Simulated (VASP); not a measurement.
Wanted: the native input for a VASP 6.6.1 run.

| Property | Result |
| --- | --- |
| Task | molecular dynamics |
| Functional | LDA |
| Potentials or basis | VASP PAW LDA potentials, release 64 (O, H, Na_pv) |
| Cutoff | 440 eV |
| k mesh | 1 × 1 × 1 |
| Occupations | fermi-dirac, width 0.02 eV |
| Spin | no spin polarisation |
| Dipole correction | no |
| Further INCAR settings | PREC = Normal; ALGO = Normal; EDIFF = 1e-05; ISYM = 0; MAXMIX = 40; IBRION = 0; POTIM = 0.5; NSW = 40 |

The structure of NaH13O7 lies in POSCAR:

```
NaH13O7
1.0
    6.6282230000      0.0000000000      0.0000000000
    0.0000000000      6.6282230000      0.0000000000
    0.0000000000      0.0000000000      6.6282230000
O H Na
7 13 1
Direct
    0.7808889800      0.2419878800      0.6454166600
    0.4378582900      0.4211284900      0.7446613300
    0.0292148400      0.5234990400      0.9761239900
    0.1917485000      0.6573582000      0.4809080900
    0.4775517400      0.1137202300     -0.0219407800
    0.1377846500     -0.0621553200      0.2067859300
    0.2926375700      0.7883304400      0.8919505500
    0.6631465000      0.3345886700      0.6710519600
    0.7555725800      0.1305798000      0.7377516800
    0.4195418700      0.5493016100      0.8207487500
    0.4368582000      0.3043827600      0.8474490100
    0.1460479000      0.6268293100      0.9595682500
    0.0429498000      0.4620949700      1.1084897100
    0.3376088800      0.6308680700      0.4795168300
    0.1687418200      0.7641282700      0.3715338900
    0.4149879800      0.1299963600      0.1105333400
    0.4141521500     -0.0215884000     -0.0702507000
    0.1835699500     -0.1180941500      0.0672799900
   -0.0054942700     -0.0309343300      0.1983507400
    0.2420763800      0.7987488600      0.7528724400
    0.0818567800      0.3947296200      0.6726019300
```

The input as run:

INCAR

```
SYSTEM = NaH13O7
ALGO     = Normal         ! electronic algorithm
EDIFF    = 1E-5           ! SCF threshold, eV
ENCUT    = 440            ! plane-wave cutoff, eV
GGA_COMPAT= .False.      
IBRION   = 0              ! ionic algorithm
ISIF     = 2              ! what is computed and relaxed
ISMEAR   = -1             ! smearing method
ISYM     = 0            
LANGEVIN_GAMMA= 20 20 20     
LASPH    = .True.         ! aspherical terms in the spheres
LCHARG   = .True.         ! write CHGCAR
LREAL    = .False.        ! projectors in reciprocal space
LWAVE    = .False.        ! write WAVECAR
MAXMIX   = 40           
MDALGO   = 3            
NELM     = 120            ! most SCF steps
NELMIN   = 4            
NSW      = 40             ! ionic steps
POTIM    = 0.5            ! step
PREC     = Normal         ! precision mode
RANDOM_SEED= 299261 0 0   
SIGMA    = 0.02           ! smearing width, eV
TEBEG    = 400.0        
TEEND    = 400.0
```

KPOINTS

```
k-points
0
Gamma
  1 1 1
  0 0 0
```

Potentials or basis: VASP PAW LDA potentials, release 64 (O, H, Na_pv).

Command:

```sh
$ cat potpaw_LDA.64/O/POTCAR potpaw_LDA.64/H/POTCAR potpaw_LDA.64/Na_pv/POTCAR > POTCAR
$ mpirun -np 1 vasp_gam > vasp.out
```

It took 2.5 min on 1 thread of Intel(R) Xeon(R) Processor (Emerald Rapids), with other jobs on the host, peak memory 0.19 GiB.
